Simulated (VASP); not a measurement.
# Co (P6_3/mmc) in VASP: a series of runs, part 2 of 2

VASP 6.6.1. The steps go on from the part before.

## 3. Single point, r2SCAN (10.76 Å³/atom)

This run uses another cell than the first one, of 10.76 Å³/atom.

POSCAR reads:

```
Co
1.0
    2.4802688210      0.0000000000      0.0000000000
   -1.2401344105      2.1479758072      0.0000000000
    0.0000000000      0.0000000000      8.0823036383
Co
4
Direct
    0.0000000000      0.0000000000      1.0000000000
    0.0000000000      0.0000000000      0.5000000000
    0.3333333333      0.6666666667      0.2500000000
    0.6666666667      0.3333333333      0.7500000000
```

INCAR.step1 reads:

```
  ALGO = Normal
  EDIFF = 1E-4
  ENCUT = 520
  GGA = PE
  ISMEAR = -1
  LASPH = True
  LCHARG = False
  LREAL = False
  LWAVE = True
  NBANDS = 26
  NELM = 60
  PREC = Accurate
  SIGMA = 0.1
```

INCAR.step2 reads:

```
  ALGO = Normal
  EDIFF = 1E-6
  ENCUT = 520
  ISIF = 2
  ISMEAR = -1
  ISTART = 1
  LASPH = True
  LCHARG = False
  LMIXTAU = True
  LREAL = False
  LWAVE = False
  METAGGA = R2SCAN
  NBANDS = 26
  NELM = 60
  PREC = Accurate
  SIGMA = 0.1
```

KPOINTS reads:

```
k-points
0
Gamma
  17 17 5
```

Potentials or basis: VASP PAW PBE potentials, release 64 (Co).

On the command line:

```console
> cat potpaw_PBE.64/Co/POTCAR > POTCAR
> cp INCAR.step1 INCAR
> mpirun -np 1 vasp_std > vasp.out
> cp INCAR.step2 INCAR
> mpirun -np 1 vasp_std > vasp.out
```

OUTCAR:

```text
EDIFF = 1E-6
   ENCUT = 520
   ISIF = 2
   ISMEAR = -1
   ISTART = 1
   LASPH = True
   LREAL = False
   METAGGA = R2SCAN
   NELM = 60
   PREC = Accurate

 ion  position               nearest neighbor table
   1  0.000  0.000  0.000-   3 2.48   4 2.48   3 2.48   4 2.48   4 2.48   3 2.48
   2  0.000  0.000  0.500-   3 2.48   4 2.48   3 2.48   4 2.48   4 2.48   3 2.48
   3  0.333  0.667  0.250-   1 2.48   2 2.48   1 2.48   2 2.48   1 2.48   2 2.48
   4  0.667  0.333  0.750-   1 2.48   2 2.48   1 2.48   2 2.48   1 2.48   2 2.48

  LATTYP: Found a hexagonal cell.
[... 889 lines left out ...]
     26      23.1939      0.00000

 [... further k-points ...]
[... 5 lines left out ...]
  --------------------------------------------------------------------------------------
  -------------------------------------------------------------------------------------
  Total       -4.7416548     -4.7416548     -4.7700378     -0.0000000      0.0000000     -0.0000000
  in kB     -176.4319406   -176.4319406   -177.4880450     -0.0000000      0.0000000     -0.0000000
  external PRESSURE =    -176.7839754 kB  Pullay stress =       0.0000000 kB

 VOLUME and BASIS-vectors are now :
 -----------------------------------------------------------------------------
  energy-cutoff  :      520.00
  volume of cell :       43.06
      direct lattice vectors                 reciprocal lattice vectors
     2.480268821  0.000000000  0.000000000     0.403182103  0.232777296  0.000000000
    -1.240134411  2.147975807  0.000000000     0.000000000  0.465554592  0.000000000
     0.000000000  0.000000000  8.082303638     0.000000000  0.000000000  0.123727101

 POSITION                                       TOTAL-FORCE (eV/Angst)
 -----------------------------------------------------------------------------------
      0.00000      0.00000      0.00000        -0.000000      0.000000      0.000000
      0.00000      0.00000      4.04115        -0.000000      0.000000      0.000000
     -0.00000      1.43198      2.02058         0.000000      0.000000      0.000000
      1.24013      0.71599      6.06173         0.000000     -0.000000     -0.000000
 -----------------------------------------------------------------------------------
    total drift:                                0.000000     -0.000000      0.000000

  FREE ENERGIE OF THE ION-ELECTRON SYSTEM (eV)
  ---------------------------------------------------
  free  energy   TOTEN  =       -50.8450391398 eV

  energy  without entropy=      -50.5203353636  energy(sigma->0) =      -50.68268725
```

OUTCAR.step1:

```text
EDIFF = 1E-4
   ENCUT = 520
   GGA = PE
   ISMEAR = -1
   LASPH = True
   LREAL = False
[... 925 lines left out ...]
      0.00000      0.00000      4.04115        -0.000000      0.000000     -0.000000
     -0.00000      1.43198      2.02058         0.000000     -0.000000     -0.000000
      1.24013      0.71599      6.06173        -0.000000      0.000000      0.000000
 -----------------------------------------------------------------------------------
    total drift:                                0.000000     -0.000000      0.000000

  FREE ENERGIE OF THE ION-ELECTRON SYSTEM (eV)
  ---------------------------------------------------
  free  energy   TOTEN  =       -27.4227331255 eV

  energy  without entropy=      -27.0777847194  energy(sigma->0) =      -27.25025892
```

It took 6.5 min on 1 thread of Intel Xeon 8259CL, shared host; peak memory 0.22 GiB.

What came out:

| Quantity | Value |
| --- | --- |
| Free energy | -50.8450 eV |
| Pressure | -17.7 GPa |
| Band gap on the k mesh | zero (bands 18 and 19 overlap by 1.01 eV) |

Caveat: the cell stands under tension; the PAW data sets were made with another functional, which shifts forces and pressure a little; the run has no spin polarisation. Spin polarisation is off, so any magnetic state and its effect on volume and gap are missing.

## 4. Single point, r2SCAN, collinear spin, ferromagnetic start

This run uses another cell than the first one, of 10.69 Å³/atom.

POSCAR reads:

```
Co
1.0
    2.4715316566      0.0000000000      0.0000000000
   -1.2357658283      2.1404092009      0.0000000000
    0.0000000000      0.0000000000      8.0824864795
Co
4
Direct
    1.0000000000      1.0000000000      0.0000000000
    1.0000000000      1.0000000000      0.5000000000
    0.3333333333      0.6666666667      0.2500000000
    0.6666666667      0.3333333333      0.7500000000
```

INCAR.step1 reads:

```
SYSTEM = Co
PREC     = Accurate       ! precision mode
ENCUT    = 520            ! plane-wave cutoff, eV
ISMEAR   = -1             ! smearing method
SIGMA    = 0.05           ! smearing width, eV
LREAL    = .False.        ! projectors in reciprocal space
LASPH    = .True.         ! aspherical terms in the spheres
NELM     = 150            ! most SCF steps
ISPIN    = 2              ! spin polarisation
MAGMOM   = 1.7 1.7 1.7 1.7 ! initial moments
LMAXMIX  = 4              ! l up to which the mixer works
NBANDS   = 30             ! bands
GGA      = PE             ! functional
ALGO     = Normal         ! electronic algorithm
EDIFF    = 1E-4           ! SCF threshold, eV
LWAVE    = .True.         ! write WAVECAR
LCHARG   = .False.        ! write CHGCAR
```

INCAR.step2 reads:

```
SYSTEM = Co
PREC     = Accurate       ! precision mode
ENCUT    = 520            ! plane-wave cutoff, eV
EDIFF    = 1E-7           ! SCF threshold, eV
ISMEAR   = -1             ! smearing method
SIGMA    = 0.05           ! smearing width, eV
LREAL    = .False.        ! projectors in reciprocal space
LASPH    = .True.         ! aspherical terms in the spheres
NELM     = 150            ! most SCF steps
ALGO     = Normal         ! electronic algorithm
ISIF     = 2              ! what is computed and relaxed
LWAVE    = .False.        ! write WAVECAR
LCHARG   = .False.        ! write CHGCAR
ISPIN    = 2              ! spin polarisation
MAGMOM   = 1.7 1.7 1.7 1.7 ! initial moments
LORBIT   = 11             ! projections on sites
LMAXMIX  = 4              ! l up to which the mixer works
METAGGA  = R2SCAN         ! meta-GGA
LMIXTAU  = .True.       
NBANDS   = 30             ! bands
ISTART   = 1
```

KPOINTS reads:

```
Automatic mesh
0
Gamma
  14 14 4
  0 0 0
```

On the command line:

```console
> cat potpaw_PBE.64/Co/POTCAR > POTCAR
> cp INCAR.step1 INCAR
> mpirun -np 1 vasp_std > vasp.out
> cp INCAR.step2 INCAR
> mpirun -np 1 vasp_std > vasp.out
```

Wall time 11 min (1 thread of Intel Xeon Platinum 8488C (Sapphire Rapids), shared host); peak memory 0.25 GiB.

Results (log left out):

- Free energy: -52.8974 eV
- Pressure: 0.0 GPa
- Net moment: 7.13 μB per cell
- Site moments: Co +1.83, +1.85 (each value once) μB
- Valence electrons inside the program's atomic spheres: Co 8.33, 8.32 (each value once)

Levels at points of the mesh, in eV from the Fermi level:
Spin up:
| k point | band 19 | band 20 | band 21 | band 22 | band 23 | band 24 | band 25 | band 26 |
| --- | --- | --- | --- | --- | --- | --- | --- | --- |
| (0.00, 0.00, 0.00) | -2.43 | -2.04 | -2.04 | -1.65 | -1.65 | -0.52 | 6.03 | 15.02 |
| (0.50, 0.00, 0.00) | -1.31 | -1.31 | -0.01 | 1.17 | 2.10 | 2.83 | 6.86 | 6.87 |
| (0.00, 0.00, 0.50) | -2.43 | -2.43 | -1.82 | -1.82 | -1.82 | -1.82 | 9.21 | 9.21 |
| (0.50, 0.00, 0.50) | -1.37 | -1.37 | 0.83 | 0.83 | 2.53 | 2.53 | 7.27 | 7.27 |
Spin down:
```tsv
k point	band 12	band 13	band 14	band 15	band 16	band 17
(0.00, 0.00, 0.00)	-1.02	-0.91	-0.91	-0.85	-0.85	0.44
(0.50, 0.00, 0.00)	-0.04	-0.01	0.15	1.09	1.30	1.33
(0.00, 0.00, 0.50)	-1.07	-0.98	-0.98	-0.98	-0.98	0.57
(0.50, 0.00, 0.50)	-0.76	-0.43	-0.43	0.98	0.98	1.39
```

Caveat: the PAW data sets were made with another functional, which shifts forces and pressure a little.

## 5. Single point, r2SCAN, collinear spin, ferromagnetic start (9.41 Å³/atom)

This run uses another cell than the first one, of 9.41 Å³/atom.

POSCAR reads:

```
Co
1.0
    2.3684291714      0.0000000000      0.0000000000
   -1.1842145857      2.0511198295      0.0000000000
    0.0000000000      0.0000000000      7.7453172424
Co
4
Direct
    1.0000000000      1.0000000000      0.0000000000
    1.0000000000      1.0000000000      0.5000000000
    0.3333333333      0.6666666667      0.2500000000
    0.6666666667      0.3333333333      0.7500000000
```

INCAR.step1 reads:

```
ALGO = Normal ; EDIFF = 1E-4
ENCUT = 520 ; GGA = PE
ISMEAR = -1 ; ISPIN = 2
LASPH = True ; LCHARG = False
LMAXMIX = 4 ; LREAL = False
LWAVE = True ; MAGMOM = 1.893 1.893 1.929 1.929
NBANDS = 30 ; NELM = 150
PREC = Accurate ; SIGMA = 0.05
```

INCAR.step2 reads:

```
ALGO = Normal ; EDIFF = 1E-6
ENCUT = 520 ; ISIF = 2
ISMEAR = -1 ; ISPIN = 2
ISTART = 1 ; LASPH = True
LCHARG = True ; LELF = True
LMAXMIX = 4 ; LMIXTAU = True
LORBIT = 11 ; LREAL = False
LVHAR = True ; LWAVE = False
MAGMOM = 1.893 1.893 1.929 1.929 ; METAGGA = R2SCAN
NBANDS = 30 ; NELM = 150
PREC = Accurate ; SIGMA = 0.05
```

KPOINTS reads:

```
k-points
0
Gamma
  16 16 5
```

On the command line:

```console
> cat potpaw_PBE.64/Co/POTCAR > POTCAR
> cp INCAR.step1 INCAR
> mpirun -np 1 vasp_std > vasp.out
> cp INCAR.step2 INCAR
> mpirun -np 1 vasp_std > vasp.out
```

Wall time 8.8 min (1 thread of Intel Xeon Platinum 8488C (Sapphire Rapids), shared host); peak memory 0.27 GiB.

The run converged. Its results:

- Free energy: -52.3383 eV
- Pressure: 38.5 GPa
- Net moment: 6.76 μB per cell
- Site moments: Co +1.70, +1.73 (each value once) μB
- Valence electrons inside the program's atomic spheres: Co 8.62

Stress tensor (GPa, compression positive):
```
39.49  0.00  0.00
 0.00 39.49  0.00
 0.00  0.00 36.47
```

Levels at points of the mesh, in eV from the Fermi level:
Spin up:
| k point | band 18 | band 19 | band 20 | band 21 | band 22 | band 23 | band 24 | band 25 |
| --- | --- | --- | --- | --- | --- | --- | --- | --- |
| (0.00, 0.00, 0.00) | -2.26 | -2.26 | -1.83 | -1.83 | -1.35 | -1.35 | -0.56 | 7.32 |
| (0.50, 0.00, 0.00) | -1.04 | -1.00 | -0.99 | 0.07 | 1.38 | 2.71 | 3.49 | 8.16 |
Spin down:
| k point | band 12 | band 13 | band 14 | band 15 | band 16 | band 17 |
| --- | --- | --- | --- | --- | --- | --- |
| (0.00, 0.00, 0.00) | -1.06 | -1.06 | -1.06 | -1.06 | -1.00 | 0.27 |
| (0.50, 0.00, 0.00) | -0.10 | 0.03 | 0.11 | 1.32 | 1.58 | 1.59 |

Caveat: the cell stands under pressure; the PAW data sets were made with another functional, which shifts forces and pressure a little.

## 6. The runs side by side

```csv
spin,cell,k mesh,smearing,gap on the mesh (eV),pressure (GPa),moment (μB)
off,"a = 2.449, b = 2.449, c = 7.981 Å, angles 90.0, 90.0, 120.0°, 4 atoms",17 × 17 × 5,fermi-dirac 0.1 eV,none,-9.8,-
off,"a = 2.480, b = 2.480, c = 8.082 Å, angles 90.0, 90.0, 120.0°, 4 atoms",17 × 17 × 5,fermi-dirac 0.1 eV,none,-17.7,-
"collinear, ferromagnetic start","a = 2.472, b = 2.472, c = 8.082 Å, angles 90.0, 90.0, 120.0°, 4 atoms",14 × 14 × 4,fermi-dirac 0.05 eV,none,0.0,7.13
"collinear, ferromagnetic start","a = 2.368, b = 2.368, c = 7.745 Å, angles 90.0, 90.0, 120.0°, 4 atoms",16 × 16 × 5,fermi-dirac 0.05 eV,none,38.5,6.76
```

Alike in all rows: task single point; level r2SCAN; potentials or basis VASP PAW PBE potentials, release 64 (Co); cutoff (eV) 520.

Caveats: the PAW data sets were made with another functional, which shifts forces and pressure a little; the cell stands under tension (at least some runs); the cell stands under pressure (at least some runs).

Total energies depend on the potentials used, so only differences within one code and one set of settings carry meaning.
